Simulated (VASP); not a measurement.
# CaF2 (Pnma) in VASP: further runs, part 2 of 2

VASP 6.6.1. The steps go on from the part before.

### Step 3. Electric field gradients, r2SCAN

POSCAR

```
CaF2
1.0
    5.9290983300      0.0000000000      0.0000000000
    0.0000000000      3.5636170700      0.0000000000
    0.0000000000      0.0000000000      6.9917818600
Ca F
4 8
Direct
    0.2490696800      0.2500000000      0.8881407700
    0.7509303200      0.7500000000      0.1118592300
    0.7490696800      0.2500000000      0.6118592300
    0.2509303200      0.7500000000      0.3881407700
    0.4785842300      0.2500000000      0.1657371900
    0.5214157700      0.7500000000      0.8342628100
    0.9785842300      0.2500000000      0.3342628100
    0.0214157700      0.7500000000      0.6657371900
    0.6434892600      0.7500000000      0.4264809500
    0.3565107400      0.2500000000      0.5735190500
    0.1434892600      0.7500000000      0.0735190500
    0.8565107400      0.2500000000      0.9264809500
```

INCAR.step1

```
ALGO     = Normal         # electronic algorithm
EDIFF    = 1E-4           # SCF threshold, eV
ENCUT    = 520            # plane-wave cutoff, eV
GGA      = PE             # functional
ISMEAR   = -1             # smearing method
LASPH    = T              # aspherical terms in the spheres
LCHARG   = F              # write CHGCAR
LREAL    = F              # projectors in reciprocal space
LWAVE    = T              # write WAVECAR
NBANDS   = 60             # bands
NELM     = 100            # most SCF steps
PREC     = Accurate       # precision mode
SIGMA    = 0.02           # smearing width, eV
```

INCAR.step2

```
ALGO     = Normal         # electronic algorithm
EDIFF    = 1E-8           # SCF threshold, eV
ENCUT    = 520            # plane-wave cutoff, eV
ISIF     = 2              # what is computed and relaxed
ISMEAR   = -1             # smearing method
ISTART   = 1            
LASPH    = T              # aspherical terms in the spheres
LCHARG   = F              # write CHGCAR
LEFG     = T            
LMIXTAU  = T            
LREAL    = F              # projectors in reciprocal space
LWAVE    = F              # write WAVECAR
METAGGA  = R2SCAN         # meta-GGA
NBANDS   = 60             # bands
NELM     = 100            # most SCF steps
PREC     = Accurate       # precision mode
SIGMA    = 0.02           # smearing width, eV
```

KPOINTS

```
k-points
0
Gamma
  4 6 3
```

Potentials or basis: VASP PAW PBE potentials, release 64 (Ca_sv, F).

The run is started by

```
$ cat potpaw_PBE.64/Ca_sv/POTCAR potpaw_PBE.64/F/POTCAR > POTCAR
$ cp INCAR.step1 INCAR
$ mpirun -np 1 vasp_std > vasp.out
$ cp INCAR.step2 INCAR
$ mpirun -np 1 vasp_std > vasp.out
```

OUTCAR:

```text
EDIFF = 1E-8
   ENCUT = 520
   ISIF = 2
   ISMEAR = -1
   ISTART = 1
   LASPH = T
   LREAL = F
   METAGGA = R2SCAN
   NELM = 100
   PREC = Accurate

 ion  position               nearest neighbor table
   1  0.249  0.250  0.888-  10 2.29  11 2.29  11 2.29  12 2.34   5 2.37   6 2.43   6 2.43
   2  0.751  0.750  0.112-   9 2.29  12 2.29  12 2.29  11 2.34   6 2.37   5 2.43   5 2.43
   3  0.749  0.250  0.612-  12 2.29   9 2.29   9 2.29  10 2.34   7 2.37   8 2.43   8 2.43
   4  0.251  0.750  0.388-  11 2.29  10 2.29  10 2.29   9 2.34   8 2.37   7 2.43   7 2.43
   5  0.479  0.250  0.166-   1 2.37   2 2.43   2 2.43
   6  0.521  0.750  0.834-   2 2.37   1 2.43   1 2.43
   7  0.979  0.250  0.334-   3 2.37   4 2.43   4 2.43
   8  0.021  0.750  0.666-   4 2.37   3 2.43   3 2.43
   9  0.643  0.750  0.426-   2 2.29   3 2.29   3 2.29   4 2.34
  10  0.357  0.250  0.574-   1 2.29   4 2.29   4 2.29   3 2.34
  11  0.143  0.750  0.074-   4 2.29   1 2.29   1 2.29   2 2.34
  12  0.857  0.250  0.926-   3 2.29   2 2.29   2 2.29   1 2.34

  LATTYP: Found a simple orthorhombic cell.
 ALAT       =     3.5636170700
 B/A-ratio  =     1.6637866004
 C/A-ratio  =     1.9619902258

  Lattice vectors:

 A1 = (   0.0000000000,  -3.5636170700,   0.0000000000)
 A2 = (   5.9290983300,   0.0000000000,   0.0000000000)
 A3 = (   0.0000000000,   0.0000000000,   6.9917818600)

[... 1762 lines left out ...]
   3       7.167     2.509    -9.676     0.000   -15.665     0.000
   4       7.167     2.509    -9.676    -0.000   -15.665     0.000
   5       2.148     8.918   -11.066    -0.000    -9.420    -0.000
   6       2.148     8.918   -11.066     0.000    -9.420     0.000
   7       2.148     8.918   -11.066    -0.000     9.420    -0.000
   8       2.148     8.918   -11.066     0.000     9.420    -0.000
   9      -2.422    -8.884    11.305    -0.000     7.562    -0.000
  10      -2.422    -8.884    11.305    -0.000     7.562     0.000
  11      -2.422    -8.884    11.305     0.000    -7.562     0.000
  12      -2.422    -8.884    11.305    -0.000    -7.562    -0.000
---------------------------------------------------------------------

 Electric field gradients after diagonalization (V/A^2)
 (convention: |V_zz| > |V_xx| > |V_yy|)
----------------------------------------------------------------------
 ion       V_xx      V_yy      V_zz     asymmetry (V_yy - V_xx)/ V_zz
----------------------------------------------------------------------
   1      16.531     2.509   -19.040       0.736
   2      16.531     2.509   -19.040       0.736
   3      16.531     2.509   -19.040       0.736
   4      16.531     2.509   -19.040       0.736
   5       8.918     7.047   -15.964       0.117
   6       8.918     7.047   -15.964       0.117
   7       8.918     7.047   -15.964       0.117
   8       8.918     7.047   -15.964       0.117
   9      -8.884    -5.770    14.654       0.212
  10      -8.884    -5.770    14.654       0.212
  11      -8.884    -5.770    14.654       0.212
  12      -8.884    -5.770    14.654       0.212
----------------------------------------------------------------------

           NMR quadrupolar parameters

 Cq : quadrupolar parameter    Cq=e*Q*V_zz/h
 eta: asymmetry parameters     (V_yy - V_xx)/ V_zz
 Q  : nuclear electric quadrupole moment in mb (millibarn)
----------------------------------------------------------------------
 ion       Cq(MHz)       eta       Q (mb)
----------------------------------------------------------------------
   1      -0.046       0.736       1.000
   2      -0.046       0.736       1.000
   3      -0.046       0.736       1.000
   4      -0.046       0.736       1.000
   5      -0.039       0.117       1.000
   6      -0.039       0.117       1.000
   7      -0.039       0.117       1.000
   8      -0.039       0.117       1.000
   9       0.035       0.212       1.000
  10       0.035       0.212       1.000
  11       0.035       0.212       1.000
  12       0.035       0.212       1.000
----------------------------------------------------------------------
```

OSZICAR.step1:

```text
N       E                     dE             d eps       ncg     rms          rms(c)
DAV:   1     0.113364809574E+04    0.11336E+04   -0.52216E+04  2880   0.166E+03
DAV:   2     0.223083898031E+02   -0.11113E+04   -0.10801E+04  3412   0.494E+02
DAV:   3    -0.673710768646E+02   -0.89679E+02   -0.89355E+02  3368   0.149E+02
DAV:   4    -0.729300400612E+02   -0.55590E+01   -0.55501E+01  4664   0.262E+01
DAV:   5    -0.730927068559E+02   -0.16267E+00   -0.16261E+00  4224   0.442E+00    0.156E+01
DAV:   6    -0.684397799551E+02    0.46529E+01   -0.23433E+01  3600   0.200E+01    0.613E+00
DAV:   7    -0.685649613896E+02   -0.12518E+00   -0.14214E+00  4264   0.492E+00    0.321E+00
DAV:   8    -0.686227911762E+02   -0.57830E-01   -0.16417E-01  3584   0.234E+00    0.734E-01
DAV:   9    -0.686321648764E+02   -0.93737E-02   -0.40915E-02  3776   0.103E+00    0.162E-01
DAV:  10    -0.686341031458E+02   -0.19383E-02   -0.62509E-03  4404   0.302E-01    0.992E-02
DAV:  11    -0.686343075867E+02   -0.20444E-03   -0.42720E-04  2936   0.116E-01    0.464E-02
DAV:  12    -0.686342919799E+02    0.15607E-04   -0.76858E-05  2264   0.495E-02
   1 F= -.68634292E+02 E0= -.68634292E+02  d E =-.619478E-12
```

Run time: 7.5 min. Hardware: 1 thread of Intel Xeon 6975P-C (Granite Rapids), shared host; peak memory 0.37 GiB.

Results:

- Free energy: -103.3688 eV
- Pressure: 0.2 GPa
- Largest force: 0.018 eV/Å
- Band gap on the k mesh: 8.68 eV, direct

Forces in eV/Å, atoms in the order of the input:
```
Ca   0.000  0.000 -0.010
Ca   0.000  0.000  0.010
Ca   0.000  0.000  0.010
Ca   0.000  0.000 -0.010
F   -0.008  0.000 -0.008
F    0.008  0.000  0.008
F   -0.008  0.000  0.008
F    0.008  0.000 -0.008
F   -0.018  0.000  0.002
F    0.018  0.000 -0.002
F   -0.018  0.000 -0.002
F    0.018  0.000  0.002
```

Levels at points of the mesh, in eV from the valence-band top:
```tsv
k point	band 44	band 45	band 46	band 47	band 48	band 49	band 50	band 51	band 52	band 53
(0.00, 0.00, 0.00)	-0.36	-0.28	-0.08	-0.06	0.00	8.68	8.78	9.32	9.45	9.98
(0.50, 0.00, 0.00)	-0.37	-0.32	-0.32	-0.12	-0.12	9.34	9.34	9.74	9.74	10.12
(0.00, 0.50, 0.00)	-0.47	-0.38	-0.38	-0.20	-0.20	9.68	9.68	10.07	10.07	10.19
(0.50, 0.50, 0.00)	-0.44	-0.25	-0.25	-0.25	-0.25	9.99	9.99	9.99	9.99	10.53
```

Electric field gradients, principal values (V/Å²):
```
atom   least  middle  greatest (by size)
1 Ca   2.509  16.531             -19.040
2 Ca   2.509  16.531             -19.040
3 Ca   2.509  16.531             -19.040
4 Ca   2.509  16.531             -19.040
 5 F   7.047   8.918             -15.964
 6 F   7.047   8.918             -15.964
 7 F   7.047   8.918             -15.964
 8 F   7.047   8.918             -15.964
 9 F  -5.770  -8.884              14.654
10 F  -5.770  -8.884              14.654
11 F  -5.770  -8.884              14.654
12 F  -5.770  -8.884              14.654
```

Caveat: without QUAD_EFG the Cq values of the log hold for a quadrupole moment of 1 mb, not for the nuclei; the PAW data sets were made with another functional, which shifts forces and pressure a little. A k mesh can miss the band edges.

### Step 4. Electric field gradients, PBE

INCAR

```
SYSTEM = CaF2
ALGO = Normal
EDIFF = 1E-8
ENCUT = 520
GGA = PE
ISIF = 2
ISMEAR = -5
LASPH = .True.
LCHARG = .False.
LEFG = .True.
LREAL = .False.
LWAVE = .False.
NBANDS = 60
NELM = 100
PREC = Accurate
SIGMA = 0.1
```

KPOINTS

```
k-points
0
Gamma
  4 6 3
  0 0 0
```

POSCAR is that of step 3.

Potentials or basis: VASP PAW PBE potentials, release 64 (Ca_sv, F).

The run is started by

```
$ cat potpaw_PBE.64/Ca_sv/POTCAR potpaw_PBE.64/F/POTCAR > POTCAR
$ mpirun -np 1 vasp_std > vasp.out
```

OUTCAR:

```text
SYSTEM = CaF2
   EDIFF = 1E-8
   ENCUT = 520
   GGA = PE
   ISIF = 2
   ISMEAR = -5
   LASPH = .True.
   LREAL = .False.
   NELM = 100
   PREC = Accurate

 ion  position               nearest neighbor table
   1  0.249  0.250  0.888-  10 2.29  11 2.29  11 2.29  12 2.34   5 2.37   6 2.43   6 2.43
   2  0.751  0.750  0.112-   9 2.29  12 2.29  12 2.29  11 2.34   6 2.37   5 2.43   5 2.43
   3  0.749  0.250  0.612-  12 2.29   9 2.29   9 2.29  10 2.34   7 2.37   8 2.43   8 2.43
   4  0.251  0.750  0.388-  11 2.29  10 2.29  10 2.29   9 2.34   8 2.37   7 2.43   7 2.43
   5  0.479  0.250  0.166-   1 2.37   2 2.43   2 2.43
   6  0.521  0.750  0.834-   2 2.37   1 2.43   1 2.43
   7  0.979  0.250  0.334-   3 2.37   4 2.43   4 2.43
   8  0.021  0.750  0.666-   4 2.37   3 2.43   3 2.43
   9  0.643  0.750  0.426-   2 2.29   3 2.29   3 2.29   4 2.34
  10  0.357  0.250  0.574-   1 2.29   4 2.29   4 2.29   3 2.34
  11  0.143  0.750  0.074-   4 2.29   1 2.29   1 2.29   2 2.34
  12  0.857  0.250  0.926-   3 2.29   2 2.29   2 2.29   1 2.34

  LATTYP: Found a simple orthorhombic cell.
 ALAT       =     3.5636170700
 B/A-ratio  =     1.6637866004
 C/A-ratio  =     1.9619902258

  Lattice vectors:

 A1 = (   0.0000000000,  -3.5636170700,   0.0000000000)
 A2 = (   5.9290983300,   0.0000000000,   0.0000000000)
 A3 = (   0.0000000000,   0.0000000000,   6.9917818600)

Analysis of symmetry for initial positions (statically):
=====================================================================
 Subroutine PRICEL returns:
 Original cell was already a primitive cell.

 Routine SETGRP: Setting up the symmetry group for a
 simple orthorhombic supercell.

 Subroutine GETGRP returns: Found  8 space group operations
 (whereof  2 operations were pure point group operations)
 out of a pool of  8 trial point group operations.

The static configuration has the point symmetry S_2 .
 The point group associated with its full space group is D_2h.

Analysis of symmetry for dynamics (positions and initial velocities):
=====================================================================
 Subroutine PRICEL returns:
 Original cell was already a primitive cell.

 Routine SETGRP: Setting up the symmetry group for a
 simple orthorhombic supercell.

 Subroutine GETGRP returns: Found  8 space group operations
 (whereof  2 operations were pure point group operations)
 out of a pool of  8 trial point group operations.

The dynamic configuration has the point symmetry S_2 .
 The point group associated with its full space group is D_2h.

 Subroutine INISYM returns: Found  8 space group operations
 (whereof  2 operations are pure point group operations),
 and found     1 'primitive' translations

----------------------------------------------------------------------------------------

                                     Primitive cell

  volume of cell :     147.7296

  direct lattice vectors                    reciprocal lattice vectors
     5.929098330  0.000000000  0.000000000     0.168659709  0.000000000  0.000000000
[... 161 lines left out ...]
 Fermi energy:        -0.3019070027

 k-point     1 :       0.0000    0.0000    0.0000
  band No.  band energies     occupation
      1     -36.4250      2.00000
      2     -36.3814      2.00000
      3     -36.3791      2.00000
      4     -36.3744      2.00000
      5     -20.8758      2.00000
      6     -20.5377      2.00000
[... 1501 lines left out ...]
     59       9.7095      0.00000
     60       9.7095      0.00000

------------------------ aborting loop because EDIFF is reached ----------------------------------------

  FORCE on cell =-STRESS in cart. coord.  units (eV):
  Direction    XX          YY          ZZ          XY          YZ          ZX
  --------------------------------------------------------------------------------------
  -------------------------------------------------------------------------------------
  Total        3.4810319      3.5012433      3.3450785      0.0000000      0.0000000      0.0000000
  in kB       37.7529618     37.9721610     36.2785018      0.0000000      0.0000000      0.0000000
  external PRESSURE =      37.3345415 kB  Pullay stress =       0.0000000 kB

 VOLUME and BASIS-vectors are now :
 -----------------------------------------------------------------------------
  energy-cutoff  :      520.00
  volume of cell :      147.73
      direct lattice vectors                 reciprocal lattice vectors
     5.929098330  0.000000000  0.000000000     0.168659709  0.000000000  0.000000000
     0.000000000  3.563617070  0.000000000     0.000000000  0.280613764  0.000000000
     0.000000000  0.000000000  6.991781860     0.000000000  0.000000000  0.143025057

 POSITION                                       TOTAL-FORCE (eV/Angst)
 -----------------------------------------------------------------------------------
      1.47676      0.89090      6.20969         0.016994     -0.000000      0.011533
      4.45234      2.67271      0.78210        -0.016994      0.000000     -0.011533
      4.44131      0.89090      4.27799         0.016994      0.000000     -0.011533
      1.48779      2.67271      2.71380        -0.016994      0.000000      0.011533
      2.83757      0.89090      1.15880        -0.003368     -0.000000     -0.019277
      3.09153      2.67271      5.83298         0.003368     -0.000000      0.019277
      5.80212      0.89090      2.33709        -0.003368     -0.000000      0.019277
      0.12698      2.67271      4.65469         0.003368     -0.000000     -0.019277
      3.81531      2.67271      2.98186        -0.003590     -0.000000     -0.010624
      2.11379      0.89090      4.00992         0.003590     -0.000000      0.010624
      0.85076      2.67271      0.51403        -0.003590     -0.000000      0.010624
      5.07834      0.89090      6.47775         0.003590     -0.000000     -0.010624
 -----------------------------------------------------------------------------------
    total drift:                                0.000000     -0.000000      0.000000

  FREE ENERGIE OF THE ION-ELECTRON SYSTEM (eV)
  ---------------------------------------------------
  free  energy   TOTEN  =       -68.6342928777 eV

  energy  without entropy=      -68.6342928777  energy(sigma->0) =      -68.63429288

 Electric field gradients (V/A^2)
---------------------------------------------------------------------
 ion       V_xx      V_yy      V_zz      V_xy      V_xz      V_yz
---------------------------------------------------------------------
   1       6.983     2.394    -9.377     0.000    14.952    -0.000
   2       6.983     2.394    -9.377    -0.000    14.952    -0.000
   3       6.983     2.394    -9.377     0.000   -14.952     0.000
   4       6.983     2.394    -9.377    -0.000   -14.952     0.000
   5       2.438     8.806   -11.244    -0.000    -8.567    -0.000
   6       2.438     8.806   -11.244     0.000    -8.567     0.000
   7       2.438     8.806   -11.244    -0.000     8.567    -0.000
   8       2.438     8.806   -11.244     0.000     8.567    -0.000
   9      -2.914    -9.132    12.046    -0.000     7.936    -0.000
  10      -2.914    -9.132    12.046    -0.000     7.936    -0.000
  11      -2.914    -9.132    12.046     0.000    -7.936    -0.000
  12      -2.914    -9.132    12.046    -0.000    -7.936    -0.000
---------------------------------------------------------------------

 Electric field gradients after diagonalization (V/A^2)
 (convention: |V_zz| > |V_xx| > |V_yy|)
----------------------------------------------------------------------
 ion       V_xx      V_yy      V_zz     asymmetry (V_yy - V_xx)/ V_zz
----------------------------------------------------------------------
   1      15.846     2.394   -18.240       0.738
   2      15.846     2.394   -18.240       0.738
   3      15.846     2.394   -18.240       0.738
   4      15.846     2.394   -18.240       0.738
   5       8.806     6.560   -15.366       0.146
   6       8.806     6.560   -15.366       0.146
   7       8.806     6.560   -15.366       0.146
   8       8.806     6.560   -15.366       0.146
   9      -9.132    -6.339    15.472       0.181
  10      -9.132    -6.339    15.472       0.181
  11      -9.132    -6.339    15.472       0.181
  12      -9.132    -6.339    15.472       0.181
----------------------------------------------------------------------

           NMR quadrupolar parameters

 Cq : quadrupolar parameter    Cq=e*Q*V_zz/h
 eta: asymmetry parameters     (V_yy - V_xx)/ V_zz
 Q  : nuclear electric quadrupole moment in mb (millibarn)
----------------------------------------------------------------------
 ion       Cq(MHz)       eta       Q (mb)
----------------------------------------------------------------------
   1      -0.044       0.738       1.000
   2      -0.044       0.738       1.000
   3      -0.044       0.738       1.000
   4      -0.044       0.738       1.000
   5      -0.037       0.146       1.000
   6      -0.037       0.146       1.000
   7      -0.037       0.146       1.000
   8      -0.037       0.146       1.000
   9       0.037       0.181       1.000
  10       0.037       0.181       1.000
  11       0.037       0.181       1.000
  12       0.037       0.181       1.000
----------------------------------------------------------------------
```

Run time: 2 min. Hardware: 1 thread of Intel Xeon 6975P-C (Granite Rapids), shared host; peak memory 0.32 GiB.

What came out:

```
Free energy            : -68.6343 eV
Pressure               : 3.7 GPa
Largest force          : 0.021 eV/Å
Band gap on the k mesh : 7.79 eV, direct
```

Forces in eV/Å, atoms in the order of the input:
```
Ca   0.017  0.000  0.012
Ca  -0.017  0.000 -0.012
Ca   0.017  0.000 -0.012
Ca  -0.017  0.000  0.012
F   -0.003  0.000 -0.019
F    0.003  0.000  0.019
F   -0.003  0.000  0.019
F    0.003  0.000 -0.019
F   -0.004  0.000 -0.011
F    0.004  0.000  0.011
F   -0.004  0.000  0.011
F    0.004  0.000 -0.011
```

Electric field gradients, principal values (V/Å²):
```csv
atom,least,middle,greatest (by size)
1 Ca,2.394,15.846,-18.240
2 Ca,2.394,15.846,-18.240
3 Ca,2.394,15.846,-18.240
4 Ca,2.394,15.846,-18.240
5 F,6.560,8.806,-15.366
6 F,6.560,8.806,-15.366
7 F,6.560,8.806,-15.366
8 F,6.560,8.806,-15.366
9 F,-6.339,-9.132,15.472
10 F,-6.339,-9.132,15.472
11 F,-6.339,-9.132,15.472
12 F,-6.339,-9.132,15.472
```

Caveat: without QUAD_EFG the Cq values of the log hold for a quadrupole moment of 1 mb, not for the nuclei.

### Step 5. The runs side by side

| level | smearing | gap on the mesh (eV) | pressure (GPa) | largest force (eV/Å) |
| --- | --- | --- | --- | --- |
| PBE | fermi-dirac 0.02 eV | 7.79 | 3.7 | 0.02 |
| r2SCAN | fermi-dirac 0.02 eV | 8.68 | 0.2 | 0.02 |
| PBE | tetrahedron | 7.79 | 3.7 | 0.02 |

Alike in all rows: task electric field gradients; potentials or basis VASP PAW PBE potentials, release 64 (Ca_sv, F); no spin polarisation; cell as given; k mesh 4 × 6 × 3; cutoff (eV) 520.

On the cell as given the gap runs from 7.79 eV (PBE) to 8.68 eV (r2SCAN). The pressure there spans 0.2 GPa (r2SCAN) to 3.7 GPa (PBE); a positive pressure means that this level wants a larger cell, a negative one a smaller.

Caveats: the PAW data sets were made with another functional, which shifts forces and pressure a little (some runs).

Total energies depend on the potentials used, so only differences within one code and one set of settings carry meaning.
